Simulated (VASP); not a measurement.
# ScRu4 (C2/m) in VASP: single point with PBE

Aim: the single point of ScRu4 with PBE.

Everything below comes from runs of VASP 6.6.1. Logs are shortened: lines on timing, memory, paths and dates and some standing lists are left out, and cuts for length are marked.

## Step 1: The cell of the first run

Symmetry: C2/m, No. 12, monoclinic system. Conventional cell: a = 5.043 Å, b = 8.760 Å, c = 10.635 Å, α = 90.00°, β = 100.00°, γ = 90.00°. Within 3.3 Å of Ru (site symmetry m) lie 8 Ru at 2.52 to 2.64 Å and 4 Sc at 3.00 to 3.28 Å. Within 3.3 Å of Ru (site symmetry 1) lie 8 Ru at 2.52 to 2.61 Å and 4 Sc at 3.00 to 3.28 Å. Ru (site symmetry 2) has 9 Ru at 2.54 to 2.92 Å and 3 Sc at 2.91 to 2.92 Å within 3.3 Å. Within 3.3 Å of Ru (site symmetry 1) lie 8 Ru at 2.52 to 2.98 Å and 4 Sc at 2.94 to 3.00 Å. Sc (site symmetry m) has 14 Ru at 2.94 to 3.02 Å and 2 Sc at 3.53 to 3.72 Å within 3.9 Å. Within 3.8 Å of Sc (site symmetry 2/m) lie 18 Ru at 2.91 to 3.28 Å and 2 Sc at 3.72 Å.

## Step 2: Single point, PBE

The input, INCAR:

```
SYSTEM = ScRu4
ALGO = Normal
EDIFF = 1E-6
ENCUT = 520
GGA = PE
ISIF = 2
ISMEAR = 0
KPAR = 2
LASPH = .TRUE.
LCHARG = .FALSE.
LREAL = Auto
LWAVE = .FALSE.
NBANDS = 114
NELM = 100
PREC = Accurate
SIGMA = 0.011
```

The input, KPOINTS:

```
k-points
0
G
  6 6 3
  0 0 0
```

The input, POSCAR:

```
ScRu4
1.0
    5.0428540000      0.0000000000      0.0000000000
    2.5214270000     -4.3801380000      0.0000000000
    1.8466680000      0.0000000000    -10.4729620000
Ru Sc
12 3
Direct
    0.5712000000      0.0000000000      0.8013000000
    0.4288000000      0.0000000000      0.1987000000
    0.5706000000      0.4986000000      0.8007000000
    0.9308000000      0.4986000000      0.1993000000
    0.4294000000      0.5014000000      0.1993000000
    0.0692000000      0.5014000000      0.8007000000
    0.3331000000      0.3338000000      0.0000000000
    0.6669000000      0.6662000000      0.0000000000
    0.4722000000      0.3400000000      0.5934000000
    0.1878000000      0.3400000000      0.4066000000
    0.5278000000      0.6600000000      0.4066000000
    0.8122000000      0.6600000000      0.5934000000
    0.1263000000      0.0000000000      0.6448000000
    0.8737000000      0.0000000000      0.3552000000
    0.0000000000      0.0000000000      0.0000000000
```

Potentials or basis: VASP PAW PBE potentials, release 64 (Ru_pv, Sc_sv).

Launch:

```sh
$ cat potpaw_PBE.64/Ru_pv/POTCAR potpaw_PBE.64/Sc_sv/POTCAR > POTCAR
$ mpirun -np 2 vasp_std > vasp.out
```

OUTCAR:

```text
SYSTEM = ScRu4
   EDIFF = 1E-6
   ENCUT = 520
   GGA = PE
   ISIF = 2
   ISMEAR = 0
   LASPH = .TRUE.
   LREAL = Auto
   NELM = 100
   PREC = Accurate

 ion  position               nearest neighbor table
   1  0.571  0.000  0.801-   3 2.52   6 2.52   3 2.54   6 2.54   7 2.54   8 2.54   9 2.64  12 2.64
                            13 3.00  13 3.02  15 3.26  15 3.28
   2  0.429  0.000  0.199-   4 2.52   5 2.52   4 2.54   5 2.54   7 2.54   8 2.54  11 2.64  10 2.64
                            14 3.00  14 3.02  15 3.26  15 3.28
   3  0.571  0.499  0.801-   1 2.52   6 2.52   6 2.52   7 2.54   1 2.54   8 2.55  12 2.60   9 2.61
                            13 3.00  13 3.01  15 3.28  15 3.28
   4  0.931  0.499  0.199-   2 2.52   5 2.52   5 2.52   7 2.54   2 2.54   8 2.55  11 2.60  10 2.61
                            14 3.00  14 3.01  15 3.28  15 3.28
   5  0.429  0.501  0.199-   2 2.52   4 2.52   4 2.52   8 2.54   2 2.54   7 2.55  10 2.60  11 2.61
                            14 3.00  14 3.01  15 3.28  15 3.28
   6  0.069  0.501  0.801-   1 2.52   3 2.52   3 2.52   8 2.54   1 2.54   7 2.55   9 2.60  12 2.61
                            13 3.00  13 3.01  15 3.28  15 3.28
   7  0.333  0.334  0.000-   3 2.54   4 2.54   1 2.54   2 2.54   5 2.55   6 2.55   8 2.91   8 2.91
                            15 2.91  15 2.91  15 2.92   8 2.92
   8  0.667  0.666  0.000-   5 2.54   6 2.54   1 2.54   2 2.54   3 2.55   4 2.55   7 2.91   7 2.91
                            15 2.91  15 2.91  15 2.92   7 2.92
   9  0.472  0.340  0.593-  11 2.52   6 2.60   3 2.61   1 2.64  10 2.64  12 2.88  12 2.88  13 2.94
                            13 2.96  12 2.98  13 2.99  14 3.00
  10  0.188  0.340  0.407-  12 2.52   5 2.60   4 2.61   2 2.64   9 2.64  11 2.88  11 2.88  14 2.94
                            14 2.96  11 2.98  14 2.99  13 3.00
  11  0.528  0.660  0.407-   9 2.52   4 2.60   5 2.61   2 2.64  12 2.64  10 2.88  10 2.88  14 2.94
                            14 2.96  10 2.98  14 2.99  13 3.00
  12  0.812  0.660  0.593-  10 2.52   3 2.60   6 2.61   1 2.64  11 2.64   9 2.88   9 2.88  13 2.94
                            13 2.96   9 2.98  13 2.99  14 3.00
  13  0.126  0.000  0.645-   9 2.94  12 2.94  12 2.96   9 2.96   9 2.99  12 2.99  11 3.00  10 3.00
                             1 3.00   3 3.00   6 3.00   6 3.01   3 3.01   1 3.02
  14  0.874  0.000  0.355-  11 2.94  10 2.94  10 2.96  11 2.96  11 2.99  10 2.99   9 3.00  12 3.00
                             2 3.00   5 3.00   4 3.00   5 3.01   4 3.01   2 3.02
  15  0.000  0.000  0.000-   8 2.91   7 2.91   8 2.91   7 2.91   7 2.92   8 2.92   2 3.26   1 3.26
                             2 3.28   1 3.28   6 3.28   5 3.28   3 3.28   4 3.28   6 3.28   3 3.28

  LATTYP: Found a base centered monoclinic cell.
 ALAT       =     5.0428540000
 B/A-ratio  =     1.7371662951
 C/A-ratio  =     2.1088305764
 COS(beta)  =    -0.1736483812

  Lattice vectors:

 A1 = (  -2.5214270000,  -4.3801380000,   0.0000000000)
 A2 = (  -2.5214270000,   4.3801380000,   0.0000000000)
 A3 = (   1.8466680000,   0.0000000000, -10.4729620000)

Analysis of symmetry for initial positions (statically):
=====================================================================
 Subroutine PRICEL returns:
 Original cell was already a primitive cell.

 Routine SETGRP: Setting up the symmetry group for a
 base centered monoclinic supercell.

 Subroutine GETGRP returns: Found  4 space group operations
 (whereof  4 operations were pure point group operations)
 out of a pool of  4 trial point group operations.

The static configuration has the point symmetry C_2h.

Analysis of symmetry for dynamics (positions and initial velocities):
=====================================================================
 Subroutine PRICEL returns:
 Original cell was already a primitive cell.

 Routine SETGRP: Setting up the symmetry group for a
 base centered monoclinic supercell.

 Subroutine GETGRP returns: Found  4 space group operations
 (whereof  4 operations were pure point group operations)
 out of a pool of  4 trial point group operations.

The dynamic configuration has the point symmetry C_2h.

 Subroutine INISYM returns: Found  4 space group operations
 (whereof  4 operations are pure point group operations),
 and found     1 'primitive' translations

----------------------------------------------------------------------------------------

                                     Primitive cell

  volume of cell :     231.3309

  direct lattice vectors                    reciprocal lattice vectors
     5.042854000  0.000000000  0.000000000     0.198300407  0.114151655  0.034965754
     2.521427000 -4.380138000  0.000000000     0.000000000 -0.228303309  0.000000000
[... 62 lines left out ...]
 ===========================================

 Found     34 irreducible k-points:

 Following reciprocal coordinates:
            Coordinates               Weight
  0.000000  0.000000  0.000000      1.000000
  0.166667 -0.000000 -0.000000      4.000000
  0.333333 -0.000000  0.000000      4.000000
  0.500000 -0.000000 -0.000000      2.000000
  0.000000  0.166667  0.000000      2.000000
  0.333333  0.166667  0.000000      2.000000
[... 16 lines left out ...]
 -0.333333  0.166667  0.333333      4.000000
 -0.166667  0.166667  0.333333      4.000000
 [... further k-points ...]
   k-points           NKPTS =     34   k-points in BZ     NKDIM =     34   number of bands    NBANDS=    114
   number of dos      NEDOS =    301   number of ions     NIONS =     15
   total plane-waves  NPLWV = 128000
   dimension x,y,z NGX =    40 NGY =   40 NGZ =   80
   dimension x,y,z NGXF=    80 NGYF=   80 NGZF=  160
   ions per type =              12   3
   NGX,Y,Z   is equivalent  to a cutoff of  13.19, 13.16, 12.51 a.u.
   NGXF,Y,Z  is equivalent  to a cutoff of  26.37, 26.31, 25.01 a.u.
 SYSTEM =  ScRu4
   PREC   = accura    normal or accurate (medium, high low for compatibility)
   ISTART =      0    job   : 0-new  1-cont  2-samecut
   ICHARG =      2    charge: 1-file 2-atom 10-const
   ISPIN  =      1    spin polarized calculation?
   LNONCOLLINEAR =      F non collinear calculations
   LSORBIT =      F    spin-orbit coupling
   LASPH  =      T    aspherical Exc in radial PAW
   ENCUT  =  520.0 eV  38.22 Ry    6.18 a.u.   9.38  9.40 19.77*2*pi/ulx,y,z
   NELM   =    100;   NELMIN=  2; NELMDL= -5     # of ELM steps
   EDIFF  = 0.1E-05   stopping-criterion for ELM
   LREAL  =      T    real-space projection
   EDIFFG = 0.1E-04   stopping-criterion for IOM
   NSW    =      0    number of steps for IOM
[... 5 lines left out ...]
   TEBEG  =    0.0;   TEEND  =   0.0 temperature during run
   PSTRESS=    0.0 pullay stress
   NELECT =     201.0000    total number of electrons
   NUPDOWN=      -1.0000    fix difference up-down
   EMIN   =  10.00;   EMAX   =-10.00  energy-range for DOS
   EFERMI =   0.00;   METHOD = LEGACY
   ISMEAR =     0;   SIGMA  =   0.01  broadening in eV -4-tet -1-fermi 0-gaus
   EFERMI_NEDOS =   21; number of points for ismear=-14 and -15
   IALGO  =     38    algorithm
   IMIX   =      4    mixing-type and parameters
     AMIX     =   0.40;   BMIX     =  1.00
     AMIX_MAG =   1.60;   BMIX_MAG =  1.00
  volume/ion in A,a.u.               =      15.42       104.07
  Fermi-wavevector in a.u.,A,eV,Ry     =   1.562172  2.952078 33.203419  2.440382
  Thomas-Fermi vector in A             =   2.665130
   LORBIT       =      0    0 simple, 1 ext, 2 COOP (PROOUT), +10 PAW based schemes
   GGA     = PE    functional components
   LHFCALC =     F    Hartree Fock is set to
   AEXX    =    0.0000 exact exchange contribution
   IVDW    =     0    specifies the selected vdW correction
   LEPSILON=     F    determine dielectric tensor
   LRPA    =     F    only Hartree local field effects (RPA)
 non-spin polarized calculation
 Gauss-broadening in eV      SIGMA  =   0.01
  energy-cutoff  :      520.00
  volume of cell :      231.33
 maximum number of plane-waves:      6256
 NGX is ok and might be reduce to    40

 number of electron     200.9999976 magnetization

 Free energy of the ion-electron system (eV)
  ---------------------------------------------------
  ext. energy  EPLUGINS =         0.00000000
  ---------------------------------------------------
  free energy    TOTEN  =      -128.15058088 eV

  energy without entropy =     -128.14831792  energy(sigma->0) =     -128.14944940

 E-fermi :  10.0838     XC(G=0): -12.9492

 val. band max:       10.0834880347   @ k =   0.5000  -0.0000   0.3333
 cond. band min:      10.0859002342   @ k =   0.3333  -0.0000   0.0000
 fundamental gap:      0.0024121996
 Fermi energy:        10.0838486272

 k-point     1 :       0.0000    0.0000    0.0000
  band No.  band energies     occupation
      1     -39.3134      2.00000
      2     -38.9579      2.00000
      3     -38.9544      2.00000
      4     -33.8607      2.00000
      5     -33.7145      2.00000
      6     -33.3794      2.00000
[... 2749 lines left out ...]
    111      11.5205      0.00000
    112      11.6245      0.00000

 [... further k-points ...]

 [bands above 112 left out]

------------------------ aborting loop because EDIFF is reached ----------------------------------------

  FORCE on cell =-STRESS in cart. coord.  units (eV):
  Direction    XX          YY          ZZ          XY          YZ          ZX
  --------------------------------------------------------------------------------------
  -------------------------------------------------------------------------------------
  Total        9.6959515      9.2443200     21.9337555      0.0000000      0.0000000      0.5408266
  in kB       67.1532911     64.0253319    151.9112246      0.0000000      0.0000000      3.7457163
  external PRESSURE =      94.3632825 kB  Pullay stress =       0.0000000 kB

 VOLUME and BASIS-vectors are now :
 -----------------------------------------------------------------------------
  energy-cutoff  :      520.00
  volume of cell :      231.33
      direct lattice vectors                 reciprocal lattice vectors
     5.042854000  0.000000000  0.000000000     0.198300407  0.114151655  0.034965754
     2.521427000 -4.380138000  0.000000000     0.000000000 -0.228303309  0.000000000
     1.846668000  0.000000000-10.472962000     0.000000000  0.000000000 -0.095483971

 POSITION                                       TOTAL-FORCE (eV/Angst)
 -----------------------------------------------------------------------------------
      4.36021      0.00000     -8.39198         0.097033      0.000000      0.541114
      2.52931      0.00000     -2.08098        -0.097033     -0.000000     -0.541114
      5.61326     -2.18394     -8.38570         0.076741     -0.185131      0.201592
      6.31911     -2.18394     -2.08726        -0.076741     -0.185131     -0.201592
      3.79769     -2.19620     -2.08726        -0.076741      0.185131     -0.201592
      3.09184     -2.19620     -8.38570         0.076741      0.185131      0.201592
      2.52143     -1.46209      0.00000        -0.000000     -0.051660      0.000000
      5.04285     -2.91805      0.00000        -0.000000      0.051660      0.000000
      4.33433     -1.48925     -6.21466        -0.208079      0.508627      1.147076
      2.55519     -1.48925     -4.25831         0.208079      0.508627     -1.147076
      5.07662     -2.89089     -4.25831         0.208079     -0.508627     -1.147076
      6.85576     -2.89089     -6.21466        -0.208079     -0.508627      1.147076
      1.82764      0.00000     -6.75297        -0.005996     -0.000000     -0.542607
      5.06188      0.00000     -3.72000         0.005996      0.000000      0.542607
      0.00000      0.00000      0.00000        -0.000000      0.000000      0.000000
 -----------------------------------------------------------------------------------
    total drift:                                0.000000      0.000000      0.000000

  FREE ENERGIE OF THE ION-ELECTRON SYSTEM (eV)
  ---------------------------------------------------
  free  energy   TOTEN  =      -128.1505808769 eV

  energy  without entropy=     -128.1483179233  energy(sigma->0) =     -128.14944940
```

Wall time 14 min (2 MPI ranks of Intel Xeon 6975P-C (Granite Rapids), shared host); peak memory 0.69 GiB.

What came out:

```yaml
Free_energy: -128.1506 eV
Pressure: 9.4 GPa
Largest_force: 1.272 eV/Å
Band_gap_on_the_k_mesh: zero (an odd number of electrons rules out a gap without spin polarisation)
```

Forces on the atoms (eV/Å):
```
Ru   0.097  0.000  0.541
Ru  -0.097  0.000 -0.541
Ru   0.077 -0.185  0.202
Ru  -0.077 -0.185 -0.202
Ru  -0.077  0.185 -0.202
Ru   0.077  0.185  0.202
Ru   0.000 -0.052  0.000
Ru   0.000  0.052  0.000
Ru  -0.208  0.509  1.147
Ru   0.208  0.509 -1.147
Ru   0.208 -0.509 -1.147
Ru  -0.208 -0.509  1.147
Sc  -0.006  0.000 -0.543
Sc   0.006  0.000  0.543
Sc   0.000  0.000  0.000
```

Caveat: the stress differs along the axes, from 6 to 15 GPa; forces of over 1 eV/Å act on the atoms, so gaps and moduli don't describe the material at rest.
